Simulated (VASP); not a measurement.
# Mn (Im-3m) in VASP: single point with r2SCAN

Aim: the single point of Mn with r2SCAN.

Everything below comes from runs of VASP 6.6.1. Logs are shortened: lines on timing, memory, paths and dates and some standing lists are left out, and cuts for length are marked.

**1. The cell of the first run**

The structure is cubic, space group Im-3m (No. 229). The conventional cell has a = 2.740 Å, b = 2.740 Å, c = 2.740 Å, α = 90.00°, β = 90.00°, γ = 90.00°. Mn (site symmetry m-3m) has 14 Mn at 2.37 to 2.74 Å within 3.1 Å.

This isn't the form of Mn at room conditions, which is a 58-atom cubic cell.

**2. Single point, r2SCAN, collinear spin, antiferromagnetic start**

File POSCAR:

```
Mn
1.0
    2.7400000000      0.0000000000      0.0000000000
    0.0000000000      2.7400000000      0.0000000000
    0.0000000000      0.0000000000      2.7400000000
Mn
2
Direct
    0.0000000000      0.0000000000      0.0000000000
    0.5000000000      0.5000000000      0.5000000000
```

File INCAR.step1:

```
SYSTEM = Mn
PREC = Accurate
ENCUT = 550
ISMEAR = -1
SIGMA = 0.05
LREAL = .False.
LASPH = .True.
NELM = 200
ISPIN = 2
MAGMOM = 3 -3
LMAXMIX = 4
NBANDS = 24
GGA = PE
ALGO = Normal
EDIFF = 1E-5
LWAVE = .True.
LCHARG = .False.
GGA_COMPAT = .False.
```

File INCAR.step2:

```
SYSTEM = Mn
PREC = Accurate
ENCUT = 550
EDIFF = 1E-6
ISMEAR = -1
SIGMA = 0.05
LREAL = .False.
LASPH = .True.
NELM = 200
ALGO = Normal
ISIF = 2
LWAVE = .False.
LCHARG = .False.
ISPIN = 2
MAGMOM = 3 -3
LORBIT = 11
LMAXMIX = 4
METAGGA = R2SCAN
LMIXTAU = .True.
NBANDS = 24
ISTART = 1
GGA_COMPAT = .False.
```

File KPOINTS:

```
regular mesh
0
Gamma
  6 6 6
  0 0 0
```

Potentials or basis: VASP PAW PBE potentials, release 64 (Mn_pv).

Launch:

```console
cat potpaw_PBE.64/Mn_pv/POTCAR > POTCAR
cp INCAR.step1 INCAR
mpirun -np 1 vasp_std > vasp.out
cp INCAR.step2 INCAR
mpirun -np 1 vasp_std > vasp.out
```

OUTCAR:

```text
SYSTEM = Mn
   PREC = Accurate
   ENCUT = 550
   EDIFF = 1E-6
   ISMEAR = -1
   LREAL = .False.
   LASPH = .True.
   NELM = 200
   ISIF = 2
   ISPIN = 2
   LORBIT = 11
   METAGGA = R2SCAN
   ISTART = 1

 ion  position               nearest neighbor table
   1  0.000  0.000  0.000-   2 2.37   2 2.37   2 2.37   2 2.37   2 2.37   2 2.37   2 2.37   2 2.37

   2  0.500  0.500  0.500-   1 2.37   1 2.37   1 2.37   1 2.37   1 2.37   1 2.37   1 2.37   1 2.37

  LATTYP: Found a simple cubic cell.
 ALAT       =     2.7400000000

  Lattice vectors:

 A1 = (   2.7400000000,   0.0000000000,   0.0000000000)
 A2 = (   0.0000000000,   2.7400000000,   0.0000000000)
 A3 = (   0.0000000000,   0.0000000000,   2.7400000000)

Analysis of symmetry for initial positions (statically):
=====================================================================
 Subroutine PRICEL returns following result:

  LATTYP: Found a body centered cubic cell.
 ALAT       =     2.7400000000
[... 12 lines left out ...]
 Subroutine GETGRP returns: Found 48 space group operations
 (whereof 48 operations were pure point group operations)
 out of a pool of 48 trial point group operations.

The static configuration has the point symmetry O_h .

Analysis of symmetry for dynamics (positions and initial velocities):
=====================================================================
 Subroutine PRICEL returns following result:

  LATTYP: Found a body centered cubic cell.
 ALAT       =     2.7400000000
[... 12 lines left out ...]
 Subroutine GETGRP returns: Found 48 space group operations
 (whereof 48 operations were pure point group operations)
 out of a pool of 48 trial point group operations.

The dynamic configuration has the point symmetry O_h .

Analysis of structural, dynamic, and magnetic symmetry:
=====================================================================
 Subroutine PRICEL returns following result:

  LATTYP: Found a body centered cubic cell.
 ALAT       =     2.7400000000
[... 12 lines left out ...]
 Subroutine GETGRP returns: Found 48 space group operations
 (whereof 48 operations were pure point group operations)
 out of a pool of 48 trial point group operations.

The overall configuration has the point symmetry O_h .

 Subroutine INISYM returns: Found 48 space group operations
 (whereof 48 operations are pure point group operations),
 and found     2 'primitive' translations

[... 108 lines left out ...]
  volume/ion in A,a.u.               =      10.29        69.41
  Fermi-wavevector in a.u.,A,eV,Ry     =   1.770036  3.344883 42.627417  3.133027
  Thomas-Fermi vector in A             =   2.836906
   LORBIT       =     11    0 simple, 1 ext, 2 COOP (PROOUT), +10 PAW based schemes
   METAGGA = R2SCAN    functional components
   LHFCALC =     F    Hartree Fock is set to
   AEXX    =    0.0000 exact exchange contribution
   IVDW    =     0    specifies the selected vdW correction
   LEPSILON=     F    determine dielectric tensor
   LRPA    =     F    only Hartree local field effects (RPA)
 spin polarized calculation
  energy-cutoff  :      550.00
  volume of cell :       20.57
 maximum number of plane-waves:       624
 NGX is ok and might be reduce to    24

 number of electron      25.9999974 magnetization       0.0000000

 number of electron      25.9999974 magnetization      -0.0000000

 Free energy of the ion-electron system (eV)
  ---------------------------------------------------
  ext. energy  EPLUGINS =         0.00000000
  ---------------------------------------------------
  free energy    TOTEN  =       -28.48110141 eV

  energy without entropy =      -28.45539470  energy(sigma->0) =      -28.46824805

 E-fermi :  11.4919     XC(G=0): -15.7073

 val. band max:       11.3992451548   @ k =   0.3333   0.1667   0.1667
 cond. band min:      11.4920860028   @ k =   0.3333   0.1667   0.1667
 fundamental gap:      0.0928408480
 Fermi energy:        11.4918688148

 spin component 1

 k-point     1 :       0.0000    0.0000    0.0000
  band No.  band energies     occupation
      1     -38.9853      1.00000
      2     -38.9852      1.00000
      3     -38.9852      1.00000
      4     -38.3536      1.00000
      5     -38.3536      1.00000
      6     -38.3536      1.00000
[... 529 lines left out ...]
     23      25.2248      0.00000
     24      25.2248      0.00000
 Fermi energy:        11.4918688148

 spin component 2

 k-point     1 :       0.0000    0.0000    0.0000
  band No.  band energies     occupation
      1     -38.9853      1.00000
      2     -38.9852      1.00000
      3     -38.9852      1.00000
      4     -38.3536      1.00000
      5     -38.3536      1.00000
      6     -38.3536      1.00000
[... 529 lines left out ...]
     23      25.2248      0.00000
     24      25.2248      0.00000

------------------------ aborting loop because EDIFF is reached ----------------------------------------

  FORCE on cell =-STRESS in cart. coord.  units (eV):
  Direction    XX          YY          ZZ          XY          YZ          ZX
  --------------------------------------------------------------------------------------
  -------------------------------------------------------------------------------------
  Total        0.8212161      0.8212161      0.8212161     -0.0000000     -0.0000000     -0.0000000
  in kB       63.9611652     63.9611652     63.9611652     -0.0000000     -0.0000000     -0.0000000
  external PRESSURE =      63.9611652 kB  Pullay stress =       0.0000000 kB

 VOLUME and BASIS-vectors are now :
 -----------------------------------------------------------------------------
  energy-cutoff  :      550.00
  volume of cell :       20.57
      direct lattice vectors                 reciprocal lattice vectors
     2.740000000  0.000000000  0.000000000     0.364963504  0.000000000  0.000000000
     0.000000000  2.740000000  0.000000000     0.000000000  0.364963504  0.000000000
     0.000000000  0.000000000  2.740000000     0.000000000  0.000000000  0.364963504

 POSITION                                       TOTAL-FORCE (eV/Angst)
 -----------------------------------------------------------------------------------
      0.00000      0.00000      0.00000        -0.000000      0.000000     -0.000000
      1.37000      1.37000      1.37000         0.000000     -0.000000      0.000000
 -----------------------------------------------------------------------------------
    total drift:                                0.000000      0.000000     -0.000000

  FREE ENERGIE OF THE ION-ELECTRON SYSTEM (eV)
  ---------------------------------------------------
  free  energy   TOTEN  =       -28.4811014080 eV

  energy  without entropy=      -28.4553946988  energy(sigma->0) =      -28.46824805

 total charge

# of ion       s       p       d       tot
------------------------------------------
    1        0.470   6.453   5.169  12.092
    2        0.470   6.453   5.169  12.092
--------------------------------------------------
tot          0.939  12.906  10.338  24.184

 magnetization (x)

# of ion       s       p       d       tot
------------------------------------------
    1       -0.000  -0.000  -0.000  -0.000
    2        0.000   0.000   0.000   0.000
--------------------------------------------------
tot          0.000   0.000   0.000   0.000
```

OSZICAR.step1:

```text
N       E                     dE             d eps       ncg     rms          rms(c)
DAV:   1     0.253648484716E+03    0.25365E+03   -0.14842E+04  1968   0.157E+03
DAV:   2    -0.892642704459E+01   -0.26257E+03   -0.25051E+03  2008   0.413E+02
DAV:   3    -0.194434157201E+02   -0.10517E+02   -0.10454E+02  2008   0.928E+01
DAV:   4    -0.195281635345E+02   -0.84748E-01   -0.84738E-01  2184   0.820E+00
DAV:   5    -0.195293946203E+02   -0.12311E-02   -0.12311E-02  2056   0.100E+00    0.230E+01
DAV:   6    -0.173930184605E+02    0.21364E+01   -0.60966E+00  1920   0.373E+01    0.695E+00
DAV:   7    -0.175327890428E+02   -0.13977E+00   -0.50008E-01  1976   0.508E+00    0.507E+00
DAV:   8    -0.175836734031E+02   -0.50884E-01   -0.94399E-02  2264   0.281E+00    0.240E+00
DAV:   9    -0.176478679936E+02   -0.64195E-01   -0.59933E-01  2240   0.595E+00    0.879E-01
DAV:  10    -0.176618981707E+02   -0.14030E-01   -0.13180E-01  2320   0.264E+00    0.452E-01
DAV:  11    -0.176633920557E+02   -0.14939E-02   -0.98717E-03  2224   0.754E-01    0.209E-01
DAV:  12    -0.176639713002E+02   -0.57924E-03   -0.62351E-03  2672   0.639E-01    0.896E-02
DAV:  13    -0.176640768010E+02   -0.10550E-03   -0.47221E-04  2304   0.191E-01    0.493E-02
DAV:  14    -0.176641172199E+02   -0.40419E-04   -0.83771E-04  2040   0.260E-01    0.199E-02
DAV:  15    -0.176641213244E+02   -0.41045E-05   -0.29550E-05  1752   0.474E-02
   1 F= -.17664121E+02 E0= -.17646993E+02  d E =-.342564E-01  mag=    -0.0000
```

Wall time 1.9 min (1 thread of Intel Xeon 8259CL, shared host); peak memory 0.16 GiB.

Results:

| Item | Value |
| --- | --- |
| Free energy | -28.4811 eV |
| Pressure | 6.4 GPa |
| Band gap on the k mesh | zero (filled and empty bands overlap) |
| Net moment | 0.00 μB per cell |
| Valence electrons inside the program's atomic spheres | Mn 12.09 |

Caveat: the k points lie up to 0.38 Å⁻¹ apart, too coarse for converged energies and pressures of a metal; the moments typed at the start vanished in this run; the PAW data sets were made with another functional, which shifts forces and pressure a little.

The gap in the log of VASP goes by the Fermi energy; the results here count the filled bands.